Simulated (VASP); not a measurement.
# Li17Nb16O48 (a cell with a defect) (Li interstitial hop between voids) in VASP: single point with PBE

Aim: the single point of Li17Nb16O48 (a cell with a defect) (Li interstitial hop between voids) with PBE.

All numbers are computed with VASP 6.6.1; they aren't measurements. Logs are shortened: lines on timing, memory, paths and dates and some standing lists are left out, and cuts for length are marked.

### 1 The cell of the first run

The cell holds a defect, 81 atoms: a = 11.101 Å, b = 11.101 Å, c = 11.101 Å, α = 55.75°, β = 55.75°, γ = 55.75°.

### 2 Single point, PBE

INCAR

```
SYSTEM = Li17Nb16O48
PREC = Accurate ; ENCUT = 520
EDIFF = 1E-6 ; ISMEAR = -1
SIGMA = 0.01 ; LREAL = Auto
LASPH = .True. ; NELM = 80
ALGO = Normal ; ISIF = 2
LWAVE = .False. ; LCHARG = .False.
GGA = PE ; NBANDS = 320
NELECT = 546.0
```

KPOINTS

```
Automatic mesh
0
Gamma
  1 1 1
  0.25 0.25 0.25
```

POSCAR

```
Li17Nb16O48
1.0
    5.1899002700      2.9963903200      9.3444465000
   -5.1899002700      2.9963903200      9.3444465000
    0.0000000000     -5.9927806400      9.3444465000
Li Nb O
17 16 48
Direct
    0.2937660700      0.4056980900      0.3498951600
    0.1223689100      0.1053777900      0.1004175700
    0.3627257100      0.3555344300      0.8569752200
    0.1066847800      0.1163523600      0.6079665300
    0.3628004000      0.8580264200      0.3586839600
    0.1111109200      0.6067442000      0.1120418500
    0.3569021600      0.8551069200      0.8677448500
    0.1129430800      0.6091550900      0.6043951900
    0.8649084600      0.3627283300      0.3595653500
    0.6106510600      0.1038233900      0.1140288100
    0.8626591100      0.3559768100      0.8576142500
    0.6124015500      0.1119007700      0.6049495800
    0.8621215000      0.8662044200      0.3511318300
    0.6102514200      0.6041330400      0.1148420600
    0.8596671700      0.8589076900      0.8611407500
    0.6048965000      0.6030671700      0.6119809200
    0.5111036100      0.2469729800      0.3487647600
    0.5018857500      0.4968886700      0.4982113800
    0.2524317500      0.2470842700      0.2499555200
    0.5054759400      0.4970307700      0.9989374900
    0.2499868200      0.2511870500      0.7446434300
    0.4988197800      0.9818541100      0.5140000000
    0.2506188200      0.7539813700      0.2474836700
    0.5017748400      0.9999612900      0.9973974700
    0.2497758000      0.7463688100      0.7514362600
    0.9860821200      0.5074736200      0.5049654600
    0.7768402300      0.2483643100      0.2379387500
    1.0072538100      0.4998768800      0.9936847600
    0.7491618000      0.2474597900      0.7509930000
    1.0022191700      0.9974597900      0.5034969100
    0.7525041600      0.7475391900      0.2465224900
    1.0021381100      0.9979552100      0.9974196600
    0.7508041400      0.7502911500      0.7510841500
    0.1324966700      0.3308778000      0.4446658900
    0.3253408500      0.4424206400      0.1455408400
    0.4463757400      0.1371401100      0.3294888300
    0.1978130800      0.0700984200      0.3937554400
    0.3925300200      0.1940810800      0.0716114900
    0.0759764500      0.3894576100      0.1936539700
    0.1425621800      0.3203927100      0.9421532900
    0.3218836000      0.4441146700      0.6390929500
    0.4460838700      0.1394335700      0.8205268500
    0.2008033000      0.0696981300      0.8839086500
    0.3900123200      0.2009879900      0.5632036300
    0.0690499600      0.3917911700      0.6942917200
    0.1413247300      0.8229697500      0.4455016000
    0.3226590200      0.9456790800      0.1405283900
    0.4444975000      0.6407453700      0.3215372800
    0.1837261700      0.5828206000      0.3928424000
    0.3905568500      0.6933089800      0.0735060900
    0.0729801500      0.8960259100      0.1907665900
    0.1416686500      0.8176747400      0.9466264900
    0.3152360000      0.9426840000      0.6452609900
    0.4456316500      0.6381752300      0.8235713700
    0.1979344100      0.5660351500      0.8923567700
    0.3908474400      0.6937649400      0.5734519900
    0.0703154900      0.8870424300      0.6970049300
    0.6423778800      0.3208202900      0.4440966400
    0.8269474100      0.4469279900      0.1401224800
    0.9533360700      0.1415844500      0.3171401900
    0.6947421900      0.0842692100      0.3792902600
    0.9028393100      0.1961825700      0.0605687000
    0.5888019300      0.3937075000      0.1849367600
    0.6414321400      0.3175396000      0.9475590400
    0.8129027400      0.4479911200      0.6443336200
    0.9458677300      0.1402952300      0.8198822400
    0.6964524800      0.0683517800      0.8904403600
    0.8921501900      0.1957059100      0.5712506800
    0.5714373000      0.3886036800      0.6955852000
    0.6393042400      0.8142193000      0.4496065400
    0.8226664500      0.9455629100      0.1407738900
    0.9422313400      0.6441247400      0.3202729500
    0.6964309400      0.5704560900      0.3883555500
    0.8929600700      0.6955430900      0.0677879500
    0.5728545600      0.8907747300      0.1947735400
    0.6414504400      0.8201127900      0.9441295700
    0.8214575400      0.9477869300      0.6375261200
    0.9465021900      0.6405943400      0.8182272100
    0.6965142100      0.5731870900      0.8851695900
    0.8859039700      0.7005906700      0.5695688000
    0.5703201800      0.8949687600      0.6920601600
```

Potentials or basis: VASP PAW PBE potentials, release 64 (Li_sv, Nb_sv, O).

On the command line:

```sh
$ cat potpaw_PBE.64/Li_sv/POTCAR potpaw_PBE.64/Nb_sv/POTCAR potpaw_PBE.64/O/POTCAR > POTCAR
$ mpirun -np 1 vasp_std > vasp.out
```

OUTCAR:

```text
SYSTEM = Li17Nb16O48
   PREC = Accurate
   ENCUT = 520
   EDIFF = 1E-6
   ISMEAR = -1
   LREAL = Auto
   LASPH = .True.
   NELM = 80
   ISIF = 2
   GGA = PE
   NELECT = 546.0

 ion  position               nearest neighbor table
   1  0.294  0.406  0.350-  49 1.81  34 1.89  35 1.91  17 2.03  26 2.67
   2  0.122  0.105  0.100-  47 2.02  40 2.07  60 2.15  51 2.21  43 2.24  62 2.26
   3  0.363  0.356  0.857-  69 2.06  55 2.09  38 2.10  42 2.22  40 2.25  41 2.25
   4  0.107  0.116  0.608-  66 2.06  34 2.09  53 2.10  68 2.22  37 2.24
   5  0.363  0.858  0.359-  75 2.08  56 2.10  37 2.10  48 2.25  47 2.25  46 2.26
   6  0.111  0.607  0.112-  52 2.08  72 2.09  35 2.11  39 2.23  74 2.28  55 2.28
   7  0.357  0.855  0.868-  50 2.04  43 2.05  81 2.15  52 2.24  54 2.26
   8  0.113  0.609  0.604-  41 2.08  46 2.09  78 2.11  49 2.16  45 2.26
   9  0.865  0.363  0.360-  73 2.05  39 2.07  68 2.08  59 2.27
  10  0.611  0.104  0.114-  71 2.06  64 2.10  36 2.12  75 2.21  38 2.26
  11  0.863  0.356  0.858-  62 2.04  45 2.06  79 2.12  66 2.23  65 2.25  64 2.27
  12  0.612  0.112  0.605-  58 2.05  77 2.07  42 2.11  81 2.26  61 2.28
  13  0.862  0.866  0.351-  51 2.07  80 2.12  61 2.13  71 2.20  72 2.26
  14  0.610  0.604  0.115-  48 2.07  59 2.10  63 2.12  76 2.13  50 2.27
  15  0.860  0.859  0.861-  74 2.05  67 2.06  57 2.07  76 2.26  78 2.28
  16  0.605  0.603  0.612-  65 2.05  70 2.09  54 2.09  69 2.19  56 2.19  73 2.25
  17  0.511  0.247  0.349-  63 1.78  61 1.86  36 1.87  44 1.88   1 2.03  22 2.48  27 2.48
[... 50 lines left out ...]
  68  0.892  0.196  0.571-  29 1.88   9 2.08  30 2.17   4 2.22
  69  0.571  0.389  0.696-  29 1.88   3 2.06  18 2.18  16 2.19
  70  0.639  0.814  0.450-  22 1.84  16 2.09  31 2.20
  71  0.823  0.946  0.141-  32 1.88  10 2.06  31 2.19  13 2.20
  72  0.942  0.644  0.320-  26 1.88   6 2.09  31 2.14  13 2.26
  73  0.696  0.570  0.388-  31 1.88   9 2.05  18 2.17  16 2.25
  74  0.893  0.696  0.068-  31 1.87  15 2.05  28 2.18   6 2.28
  75  0.573  0.891  0.195-  31 1.88   5 2.08  24 2.18  10 2.21
  76  0.641  0.820  0.944-  24 1.88  14 2.13  33 2.13  15 2.26
  77  0.821  0.948  0.638-  30 1.87  12 2.07  33 2.17
  78  0.947  0.641  0.818-  28 1.89   8 2.11  33 2.14  15 2.28
  79  0.697  0.573  0.885-  33 1.86  11 2.12  20 2.15
  80  0.886  0.701  0.570-  33 1.88  13 2.12  26 2.12
  81  0.570  0.895  0.692-  33 1.92  22 2.06   7 2.15  12 2.26

  LATTYP: Found a trigonal (rhomboedric) cell.
 ALAT       =    11.1009954578
 COS(alpha) =     0.5628563531

  Lattice vectors:

 A1 = (   5.1899002700,   2.9963903200,   9.3444465000)
 A2 = (  -5.1899002700,   2.9963903200,   9.3444465000)
 A3 = (   0.0000000000,  -5.9927806400,   9.3444465000)

Analysis of symmetry for initial positions (statically):
=====================================================================
 Subroutine PRICEL returns:
[... 262 lines left out ...]
   NFREE  =      0    steps in history (QN), initial steepest desc. (CG)
   ISIF   =      2    stress and relaxation
   ISYM   =      2    0-nonsym 1-usesym 2-fastsym
   POTIM  = 0.5000    time-step for ionic-motion
   TEBEG  =    0.0;   TEEND  =   0.0 temperature during run
   PSTRESS=    0.0 pullay stress
   NELECT =     546.0000    total number of electrons
   NUPDOWN=      -1.0000    fix difference up-down
   EMIN   =  10.00;   EMAX   =-10.00  energy-range for DOS
   EFERMI =   0.00;   METHOD = LEGACY
   ISMEAR =    -1;   SIGMA  =   0.01  broadening in eV -4-tet -1-fermi 0-gaus
   EFERMI_NEDOS =   21; number of points for ismear=-14 and -15
   IALGO  =     38    algorithm
   IMIX   =      4    mixing-type and parameters
     AMIX     =   0.40;   BMIX     =  1.00
     AMIX_MAG =   1.60;   BMIX_MAG =  1.00
  volume/ion in A,a.u.               =      10.76        72.64
  Fermi-wavevector in a.u.,A,eV,Ry     =   1.400613  2.646776 26.690795  1.961718
  Thomas-Fermi vector in A             =   2.523557
   LORBIT       =      0    0 simple, 1 ext, 2 COOP (PROOUT), +10 PAW based schemes
   GGA     = PE    functional components
[... 5 lines left out ...]
 non-spin polarized calculation
  energy-cutoff  :      520.00
  volume of cell :      871.89
 maximum number of plane-waves:     23462
 NGX is ok and might be reduce to    84
   NGX = 41   NGY = 41   NGZ = 41

 number of electron     546.0000019 magnetization

 Free energy of the ion-electron system (eV)
  ---------------------------------------------------
  ext. energy  EPLUGINS =         0.00000000
  ---------------------------------------------------
  free energy    TOTEN  =      -648.35726063 eV

  energy without entropy =     -648.35726063  energy(sigma->0) =     -648.35726063

 E-fermi :   3.6479     XC(G=0): -10.6787

 val. band max:        3.3766065485   @ k =   0.2500   0.2500   0.2500
 cond. band min:       6.9746339183   @ k =   0.2500   0.2500   0.2500
 fundamental gap:      3.5980273699
 Fermi energy:         3.6479200862

 k-point     1 :       0.2500    0.2500    0.2500
  band No.  band energies     occupation
      1     -50.9552      2.00000
      2     -50.8786      2.00000
      3     -50.8737      2.00000
      4     -50.8666      2.00000
      5     -50.8636      2.00000
      6     -50.8580      2.00000
[... 277 lines left out ...]
    284       7.3374      0.00000
    285       7.3655      0.00000
 [bands above 285 left out]

------------------------ aborting loop because EDIFF is reached ----------------------------------------

  FORCE on cell =-STRESS in cart. coord.  units (eV):
  Direction    XX          YY          ZZ          XY          YZ          ZX
  --------------------------------------------------------------------------------------
  -------------------------------------------------------------------------------------
  Total       -2.7036128     -3.1804788     -6.0387638      3.7649831      4.1325656     -2.0013506
  in kB       -4.9681289     -5.8444124    -11.0967652      6.9184911      7.5939566     -3.6776595
  external PRESSURE =      -7.3031022 kB  Pullay stress =       0.0000000 kB

 VOLUME and BASIS-vectors are now :
 -----------------------------------------------------------------------------
  energy-cutoff  :      520.00
  volume of cell :      871.89
      direct lattice vectors                 reciprocal lattice vectors
     5.189900270  2.996390320  9.344446500     0.096340965  0.055622482  0.035671811
    -5.189900270  2.996390320  9.344446500    -0.096340965  0.055622482  0.035671811
     0.000000000 -5.992780640  9.344446500     0.000000000 -0.111244964  0.035671811

 POSITION                                       TOTAL-FORCE (eV/Angst)
 -----------------------------------------------------------------------------------
     -0.58092     -0.00098      9.80568         0.034925      0.012510      0.018119
      0.08818      0.08064      3.06651        -0.006346      0.001974     -0.001338
      0.03732     -2.98348     14.71970        -0.001936     -0.001132     -0.004274
     -0.05017     -2.97510      7.76527         0.004328      0.001821     -0.005837
     -2.57017      1.50856     14.75965        -0.002288     -0.001729     -0.000348
     -2.57229      1.47953      7.75493        -0.002238      0.001915     -0.005404
[... 73 lines left out ...]
      0.96176      1.34046     20.14722         0.016467     -0.021416     -0.052637
     -1.68489      0.24321     20.15923         0.017051     -0.003942     -0.042555
 -----------------------------------------------------------------------------------
    total drift:                               -0.008256      0.000224      0.022946

  FREE ENERGIE OF THE ION-ELECTRON SYSTEM (eV)
  ---------------------------------------------------
  free  energy   TOTEN  =      -648.3572606279 eV

  energy  without entropy=     -648.3572606279  energy(sigma->0) =     -648.35726063
```

Wall time 17 min (1 thread of Intel Xeon Platinum 8375C at 2.90GHz (Ice Lake), shared host); peak memory 1.2 GiB.

What came out:

* Free energy: -648.3573 eV
* Largest force: 0.195 eV/Å

Forces on the atoms (eV/Å):
```
Li   0.035  0.013  0.018
Li  -0.006  0.002 -0.001
Li  -0.002 -0.001 -0.004
Li   0.004  0.002 -0.006
Li  -0.002 -0.002  0.000
Li  -0.002  0.002 -0.005
Li   0.001  0.005 -0.004
Li  -0.002  0.000 -0.003
Li   0.001  0.002 -0.005
Li  -0.004 -0.006 -0.005
Li  -0.003  0.000 -0.007
Li   0.005 -0.003 -0.002
Li  -0.001 -0.006 -0.003
Li  -0.002  0.003 -0.002
Li  -0.001  0.001 -0.004
Li   0.001  0.003 -0.004
Li  -0.030 -0.006  0.073
Nb  -0.033  0.006  0.174
Nb  -0.007 -0.006  0.195
Nb  -0.025  0.040  0.171
Nb   0.003 -0.011  0.165
Nb  -0.046  0.053  0.137
Nb  -0.003 -0.011  0.170
Nb  -0.026  0.000  0.174
Nb  -0.037  0.005  0.153
Nb   0.016  0.026  0.163
Nb  -0.076 -0.009  0.128
Nb  -0.002 -0.010  0.157
Nb  -0.019 -0.002  0.173
Nb  -0.034  0.045  0.160
Nb  -0.019 -0.009  0.164
Nb  -0.014 -0.010  0.153
Nb  -0.022  0.034  0.171
O   -0.013 -0.010 -0.081
O    0.031  0.011 -0.087
O    0.020 -0.014 -0.101
O   -0.018 -0.033 -0.063
O    0.030  0.007 -0.057
O   -0.015  0.017 -0.061
O   -0.003  0.015 -0.042
O    0.018 -0.015 -0.051
O   -0.018  0.000 -0.062
O   -0.017 -0.007 -0.047
O    0.011 -0.060 -0.056
O    0.000  0.018 -0.051
O    0.013  0.027 -0.062
O    0.026 -0.007 -0.056
O   -0.006 -0.014 -0.049
O   -0.061 -0.020 -0.027
O    0.020 -0.005 -0.053
O    0.003  0.025 -0.056
O    0.003  0.018 -0.054
O    0.021 -0.032 -0.048
O   -0.001 -0.020 -0.046
O   -0.009 -0.002 -0.052
O    0.021 -0.002 -0.064
O    0.018  0.004 -0.049
O    0.020  0.030 -0.056
O    0.033 -0.008 -0.053
O    0.018 -0.028 -0.040
O    0.059 -0.025 -0.048
O    0.027 -0.009 -0.050
O    0.014  0.067 -0.046
O    0.010  0.021 -0.057
O    0.019 -0.021 -0.054
O   -0.015 -0.005 -0.058
O   -0.017 -0.017 -0.059
O    0.022 -0.012 -0.059
O    0.007  0.020 -0.056
O    0.025  0.029 -0.052
O    0.016 -0.005 -0.051
O   -0.006 -0.009 -0.059
O   -0.012 -0.015 -0.053
O    0.022 -0.001 -0.046
O    0.016  0.019 -0.056
O    0.007  0.015 -0.049
O    0.015 -0.024 -0.049
O   -0.022 -0.012 -0.054
O   -0.012 -0.032 -0.066
O    0.016 -0.021 -0.053
O    0.017 -0.004 -0.043
```

Caveat: the k points lie up to 0.73 Å⁻¹ apart; the cell carries a net charge on a neutralising background, which shifts energy and pressure; the cell is charged against a uniform background, so pressure and absolute levels hang on convention; the cutoff is under 1.25 times the usual one of these potentials, so pressure, stress and relaxed cells hold a basis-set (Pulay) error.
